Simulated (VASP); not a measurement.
Te: electric field gradients with r2SCAN

Te:

```xyz
3
Lattice="4.6014 0.0000 0.0000 -2.3007 3.9849 0.0000 0.0000 0.0000 5.9001" Properties=species:S:1:pos:R:3 pbc="T T T"
Te    1.1812    0.0000    1.9667
Te   -0.5906    1.0229    3.9334
Te    1.7101    2.9620    0.0000
```

```json
{
  "Program": "VASP 6.6.1",
  "Task": "electric field gradients",
  "Functional": "r2SCAN",
  "Potentials or basis": "VASP PAW PBE potentials, release 64 (Te)",
  "Cutoff": "440 eV",
  "k mesh": "8 × 8 × 5",
  "Occupations": "methfessel-paxton, width 0.15 eV",
  "Spin": "no spin polarisation",
  "Dipole correction": "no",
  "Further INCAR settings": "ALGO = Normal; EDIFF = 1e-08; NBANDS = 16"
}
```

* Pressure: 0.0 GPa
* Largest force: 0.024 eV/Å
* Band gap on the k mesh: 0.92 eV (least direct gap 1.11 eV)
* Largest electric field gradient by atom: Te -631.8 V/Å²

Forces on the atoms (eV/Å):
```
Te  -0.024  0.000  0.000
Te   0.012 -0.021  0.000
Te   0.012  0.021  0.000
```

Stress tensor (GPa, compression positive):
```
-0.04  0.00  0.00
 0.00 -0.04  0.00
 0.00  0.00  0.04
```

Levels at points of the mesh, in eV from the valence-band top:
| k point | band 7 | band 8 | band 9 | band 10 | band 11 | band 12 |
| --- | --- | --- | --- | --- | --- | --- |
| (0.00, 0.00, 0.00) | -1.53 | -1.53 | -0.55 | 1.36 | 1.36 | 1.88 |
| (0.50, 0.00, 0.00) | -3.05 | -1.06 | -0.76 | 1.39 | 1.52 | 3.83 |

Electric field gradients, principal values (V/Å²):
```tsv
atom	least	middle	greatest (by size)
1 Te	218.593	413.234	-631.827
2 Te	218.593	413.234	-631.827
3 Te	218.593	413.235	-631.828
```

It took 3.8 min on 1 thread of AMD EPYC 7R13 Processor (Zen 3) (shared host), peak memory 0.19 GiB.

Caveat: without QUAD_EFG the Cq values of the log hold for a quadrupole moment of 1 mb, not for the nuclei; the PAW data sets were made with another functional, which shifts forces and pressure a little; spin-orbit coupling is left out, which moves the levels of the heavy elements. A k mesh can miss the band edges.
